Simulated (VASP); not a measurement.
# Y2Sn5 in VASP: further runs

Runs on Y2Sn5. Level: PBE. Tasks: single point.

Everything below comes from runs of VASP 6.6.1. Logs are shortened: lines on timing, memory, paths and dates and some standing lists are left out, and cuts for length are marked.

**1. The cell of the first run**

The typed cell holds 7 atoms: a = 4.665 Å, b = 4.665 Å, c = 9.331 Å, α = 90.00°, β = 90.00°, γ = 90.00°.

**2. Single point, PBE**

Contents of INCAR:

```
SYSTEM = Y2Sn5
  PREC = Accurate
  ENCUT = 400
  EDIFF = 1E-6
  ISMEAR = 1
  SIGMA = 0.15
  LREAL = .False.
  LASPH = .True.
  NELM = 120
  ALGO = Normal
  ISIF = 2
  LWAVE = .False.
  LCHARG = .False.
  GGA = PE
  NBANDS = 55
  GGA_COMPAT = .False.
```

Contents of KPOINTS:

```
regular mesh
0
Gamma
  3 3 2
  0 0 0
```

Contents of POSCAR:

```
Y2Sn5
1.0
    4.6652950000      0.0000000000      0.0000000000
    0.0000000000      4.6652950000      0.0000000000
    0.0000000000      0.0000000000      9.3305900000
Sn Y
5 2
Direct
    0.0150700009      0.5000007502      0.2534427083
    0.5191583812      0.0001946286      0.2548650193
    0.5039053265      0.4999975350     -0.0004322342
   -0.1467999344      0.4999726705      0.6956308229
    0.4666105788     -0.0000160762      0.7415047709
    0.0008644684      0.0000102887     -0.0010626338
    0.0200924057     -0.0000347245      0.4888085319
```

Potentials or basis: VASP PAW PBE potentials, release 64 (Sn_d, Y_sv).

Launch:

```bash
$ cat potpaw_PBE.64/Sn_d/POTCAR potpaw_PBE.64/Y_sv/POTCAR > POTCAR
$ mpirun -np 1 vasp_std > vasp.out
```

OUTCAR:

```text
SYSTEM = Y2Sn5
   PREC = Accurate
   ENCUT = 400
   EDIFF = 1E-6
   ISMEAR = 1
   LREAL = .False.
   LASPH = .True.
   NELM = 120
   ISIF = 2
   GGA = PE

 ion  position               nearest neighbor table
   1  0.015  0.500  0.253-   7 3.20   7 3.20   2 3.28   2 3.29   3 3.29   2 3.31   2 3.31   6 3.33
                             6 3.33   3 3.36
   2  0.519  0.000  0.255-   7 3.19   7 3.20   6 3.28   1 3.28   1 3.29   1 3.31   1 3.31   3 3.33
                             3 3.34   6 3.40
   3  0.504  0.500  1.000-   4 3.27   1 3.29   6 3.29   6 3.29   6 3.31   6 3.31   2 3.33   2 3.34
                             5 3.36   5 3.36   1 3.36
   4  0.853  0.500  0.696-   5 2.98   5 2.98   7 3.13   7 3.13   3 3.27   5 3.72   5 3.72   6 3.73
                             6 3.73
   5  0.467  1.000  0.742-   4 2.98   4 2.98   7 3.15   6 3.24   3 3.36   3 3.36   6 3.46   7 3.50
                             4 3.72   4 3.72
   6  0.001  0.000  0.999-   5 3.24   2 3.28   3 3.29   3 3.29   3 3.31   3 3.31   1 3.33   1 3.33
                             2 3.40   5 3.46   4 3.73   4 3.73
   7  0.020  1.000  0.489-   4 3.13   4 3.13   5 3.15   2 3.19   2 3.20   1 3.20   1 3.20   5 3.50

  LATTYP: Found a simple tetragonal cell.
 ALAT       =     4.6652950000
 C/A-ratio  =     2.0000000000

  Lattice vectors:

 A1 = (   4.6652950000,   0.0000000000,   0.0000000000)
 A2 = (   0.0000000000,   4.6652950000,   0.0000000000)
 A3 = (   0.0000000000,   0.0000000000,   9.3305900000)

Analysis of symmetry for initial positions (statically):
=====================================================================
 Subroutine PRICEL returns:
 Original cell was already a primitive cell.

 Routine SETGRP: Setting up the symmetry group for a
 simple tetragonal supercell.

 Subroutine GETGRP returns: Found  1 space group operations
 (whereof  1 operations were pure point group operations)
 out of a pool of 16 trial point group operations.

The static configuration has the point symmetry C_1 .

Analysis of symmetry for dynamics (positions and initial velocities):
=====================================================================
 Subroutine PRICEL returns:
 Original cell was already a primitive cell.

 Routine SETGRP: Setting up the symmetry group for a
 simple tetragonal supercell.

 Subroutine GETGRP returns: Found  1 space group operations
 (whereof  1 operations were pure point group operations)
 out of a pool of 16 trial point group operations.

The dynamic configuration has the point symmetry C_1 .

 Subroutine INISYM returns: Found  1 space group operations
 (whereof  1 operations are pure point group operations),
 and found     1 'primitive' translations

----------------------------------------------------------------------------------------

                                     Primitive cell

  volume of cell :     203.0801

  direct lattice vectors                    reciprocal lattice vectors
     4.665295000  0.000000000  0.000000000     0.214348717  0.000000000  0.000000000
     0.000000000  4.665295000  0.000000000     0.000000000  0.214348717  0.000000000
     0.000000000  0.000000000  9.330590000     0.000000000  0.000000000  0.107174359

  length of vectors
     4.665295000  4.665295000  9.330590000     0.214348717  0.214348717  0.107174359

  position of ions in fractional coordinates (direct lattice)
     0.015070001  0.500000750  0.253442708
     0.519158381  0.000194629  0.254865019
     0.503905327  0.499997535  0.999567766
     0.853200066  0.499972670  0.695630823
     0.466610579  0.999983924  0.741504771
     0.000864468  0.000010289  0.998937366
     0.020092406  0.999965276  0.488808532

  ion indices of the primitive-cell ions
   primitive index   ion index
                 1           1
                 2           2
                 3           3
                 4           4
                 5           5
                 6           6
                 7           7

----------------------------------------------------------------------------------------

 KPOINTS: regular mesh

Automatic generation of k-mesh.
 Grid dimensions read from file:
 generate k-points for:    3    3    2

 Generating k-lattice:

  Cartesian coordinates                     Fractional coordinates (reciprocal lattice)
     0.071449572  0.000000000  0.000000000     0.333333333  0.000000000  0.000000000
     0.000000000  0.071449572  0.000000000     0.000000000  0.333333333  0.000000000
     0.000000000  0.000000000  0.053587179     0.000000000  0.000000000  0.500000000

  Length of vectors
     0.071449572  0.071449572  0.053587179

  Shift w.r.t. Gamma in fractional coordinates (k-lattice)
     0.000000000  0.000000000  0.000000000

 Subroutine IBZKPT returns following result:
 ===========================================

 Found     10 irreducible k-points:

 Following reciprocal coordinates:
            Coordinates               Weight
  0.000000  0.000000  0.000000      1.000000
  0.333333  0.000000  0.000000      2.000000
  0.000000  0.333333  0.000000      2.000000
  0.333333  0.333333  0.000000      2.000000
 -0.333333  0.333333  0.000000      2.000000
  0.000000  0.000000  0.500000      1.000000
  0.333333  0.000000  0.500000      2.000000
  0.000000  0.333333  0.500000      2.000000
  0.333333  0.333333  0.500000      2.000000
 -0.333333  0.333333  0.500000      2.000000
   k-points           NKPTS =     10   k-points in BZ     NKDIM =     10   number of bands    NBANDS=     55
   number of dos      NEDOS =    301   number of ions     NIONS =      7
   total plane-waves  NPLWV =  57600
   dimension x,y,z NGX =    30 NGY =   30 NGZ =   64
   dimension x,y,z NGXF=    60 NGYF=   60 NGZF=  128
   ions per type =               5   2
   NGX,Y,Z   is equivalent  to a cutoff of  10.69, 10.69, 11.40 a.u.
   NGXF,Y,Z  is equivalent  to a cutoff of  21.38, 21.38, 22.81 a.u.
 SYSTEM =  Y2Sn5
   PREC   = accura    normal or accurate (medium, high low for compatibility)
   ISTART =      0    job   : 0-new  1-cont  2-samecut
   ICHARG =      2    charge: 1-file 2-atom 10-const
   ISPIN  =      1    spin polarized calculation?
   LNONCOLLINEAR =      F non collinear calculations
   LSORBIT =      F    spin-orbit coupling
   LASPH  =      T    aspherical Exc in radial PAW
   ENCUT  =  400.0 eV  29.40 Ry    5.42 a.u.   7.61  7.61 15.22*2*pi/ulx,y,z
   NELM   =    120;   NELMIN=  2; NELMDL= -5     # of ELM steps
   EDIFF  = 0.1E-05   stopping-criterion for ELM
   LREAL  =      F    real-space projection
[... 7 lines left out ...]
   TEBEG  =    0.0;   TEEND  =   0.0 temperature during run
   PSTRESS=    0.0 pullay stress
   NELECT =      92.0000    total number of electrons
   NUPDOWN=      -1.0000    fix difference up-down
   EMIN   =  10.00;   EMAX   =-10.00  energy-range for DOS
   EFERMI =   0.00;   METHOD = LEGACY
   ISMEAR =     1;   SIGMA  =   0.15  broadening in eV -4-tet -1-fermi 0-gaus
   EFERMI_NEDOS =   21; number of points for ismear=-14 and -15
   IALGO  =     38    algorithm
   IMIX   =      4    mixing-type and parameters
     AMIX     =   0.40;   BMIX     =  1.00
     AMIX_MAG =   1.60;   BMIX_MAG =  1.00
  volume/ion in A,a.u.               =      29.01       195.78
  Fermi-wavevector in a.u.,A,eV,Ry     =   1.257327  2.376004 21.509067  1.580872
  Thomas-Fermi vector in A             =   2.390992
   LORBIT       =      0    0 simple, 1 ext, 2 COOP (PROOUT), +10 PAW based schemes
   GGA     = PE    functional components
   LHFCALC =     F    Hartree Fock is set to
   AEXX    =    0.0000 exact exchange contribution
   IVDW    =     0    specifies the selected vdW correction
   LEPSILON=     F    determine dielectric tensor
   LRPA    =     F    only Hartree local field effects (RPA)
 non-spin polarized calculation
 Methfessel and Paxton  Order N= 1 SIGMA  =   0.15
  energy-cutoff  :      400.00
  volume of cell :      203.08
 maximum number of plane-waves:      3704
 NGX is ok and might be reduce to    30
   NGX = 15   NGY = 15   NGZ = 31

 number of electron      91.9999998 magnetization

 Free energy of the ion-electron system (eV)
  ---------------------------------------------------
  ext. energy  EPLUGINS =         0.00000000
  ---------------------------------------------------
  free energy    TOTEN  =       -35.00664430 eV

  energy without entropy =      -35.00740211  energy(sigma->0) =      -35.00689690

 E-fermi :   6.2931     XC(G=0):  -9.9122

 val. band max:        6.2914602013   @ k =   0.3333   0.0000   0.0000
 cond. band min:       6.3676370040   @ k =   0.0000   0.3333   0.0000
 fundamental gap:      0.0761768027
 Fermi energy:         6.2930656631

 k-point     1 :       0.0000    0.0000    0.0000
  band No.  band energies     occupation
      1     -36.9230      2.00000
      2     -36.8651      2.00000
      3     -16.9454      2.00000
      4     -16.9377      2.00000
      5     -16.9311      2.00000
      6     -16.8761      2.00000
[... 47 lines left out ...]
     54       8.4443     -0.00000
     55       8.6251     -0.00000

 k-point     2 :       0.3333    0.0000    0.0000
  band No.  band energies     occupation
      1     -36.9226      2.00000
      2     -36.8646      2.00000
      3     -16.9562      2.00000
      4     -16.9365      2.00000
      5     -16.9271      2.00000
      6     -16.8854      2.00000
[... 47 lines left out ...]
     54       8.4822     -0.00000
     55       8.8991     -0.00000

 k-point     3 :       0.0000    0.3333    0.0000
  band No.  band energies     occupation
      1     -36.9226      2.00000
      2     -36.8647      2.00000
      3     -16.9472      2.00000
      4     -16.9443      2.00000
      5     -16.9280      2.00000
      6     -16.8820      2.00000
[... 340 lines left out ...]
 k-point     9 :       0.3333    0.3333    0.5000
  band No.  band energies     occupation
      1     -36.9222      2.00000
      2     -36.8642      2.00000
      3     -16.9557      2.00000
      4     -16.9461      2.00000
      5     -16.9263      2.00000
      6     -16.8860      2.00000
[... 47 lines left out ...]
     54       8.8266     -0.00000
     55       8.9836     -0.00000

 k-point    10 :      -0.3333    0.3333    0.5000
  band No.  band energies     occupation
      1     -36.9222      2.00000
      2     -36.8642      2.00000
      3     -16.9557      2.00000
      4     -16.9461      2.00000
      5     -16.9263      2.00000
      6     -16.8860      2.00000
[... 47 lines left out ...]
     54       8.8266     -0.00000
     55       8.9836     -0.00000

------------------------ aborting loop because EDIFF is reached ----------------------------------------

  FORCE on cell =-STRESS in cart. coord.  units (eV):
  Direction    XX          YY          ZZ          XY          YZ          ZX
  --------------------------------------------------------------------------------------
  -------------------------------------------------------------------------------------
  Total       -0.6745084     -0.4138842     -2.4449293      0.0003435      0.0006683     -0.6950547
  in kB       -5.3214581     -3.2652928    -19.2889932      0.0027098      0.0052726     -5.4835553
  external PRESSURE =      -9.2919147 kB  Pullay stress =       0.0000000 kB

 VOLUME and BASIS-vectors are now :
 -----------------------------------------------------------------------------
  energy-cutoff  :      400.00
  volume of cell :      203.08
      direct lattice vectors                 reciprocal lattice vectors
     4.665295000  0.000000000  0.000000000     0.214348717  0.000000000  0.000000000
     0.000000000  4.665295000  0.000000000     0.000000000  0.214348717  0.000000000
     0.000000000  0.000000000  9.330590000     0.000000000  0.000000000  0.107174359

 POSITION                                       TOTAL-FORCE (eV/Angst)
 -----------------------------------------------------------------------------------
      0.07031      2.33265      2.36477        -0.052795      0.000524     -0.037743
      2.42203      0.00091      2.37804        -0.088008     -0.000953     -0.044905
      2.35087      2.33264      9.32656        -0.062233      0.000384     -0.064533
      3.98043      2.33252      6.49065         0.452653      0.000046      0.496448
      2.17688      4.66522      6.91868        -0.007700     -0.000070     -0.172239
      0.00403      0.00005      9.32067        -0.043964     -0.000110     -0.129448
      0.09374      4.66513      4.56087        -0.197953      0.000179     -0.047578
 -----------------------------------------------------------------------------------
    total drift:                                0.001912     -0.000068     -0.000596

  FREE ENERGIE OF THE ION-ELECTRON SYSTEM (eV)
  ---------------------------------------------------
  free  energy   TOTEN  =       -35.0066442971 eV

  energy  without entropy=      -35.0074021100  energy(sigma->0) =      -35.00689690
```

It took 59 s on 1 thread of Intel Xeon 8481C, shared host; peak memory 0.26 GiB.

Results:

| Property | Result |
| --- | --- |
| Free energy | -35.0066 eV |
| Pressure | -0.9 GPa |
| Largest force | 0.672 eV/Å |
| Band gap on the k mesh | zero (bands 46 and 47 overlap by 0.71 eV) |

Forces in eV/Å, atoms in the order of the input:
```
Sn  -0.053  0.001 -0.038
Sn  -0.088 -0.001 -0.045
Sn  -0.062  0.000 -0.065
Sn   0.453  0.000  0.496
Sn  -0.008  0.000 -0.172
Y   -0.044  0.000 -0.129
Y   -0.198  0.000 -0.048
```

Stress tensor (GPa, compression positive):
```
-0.53  0.00 -0.55
 0.00 -0.33  0.00
-0.55  0.00 -1.93
```

Caveat: the k points lie up to 0.45 Å⁻¹ apart, too coarse for converged energies and pressures of a metal; spin-orbit coupling is left out, which moves the levels of the heavy elements.

[end of part 1 of 2]

The gap in the log of VASP goes by the Fermi energy; the results here count the filled bands.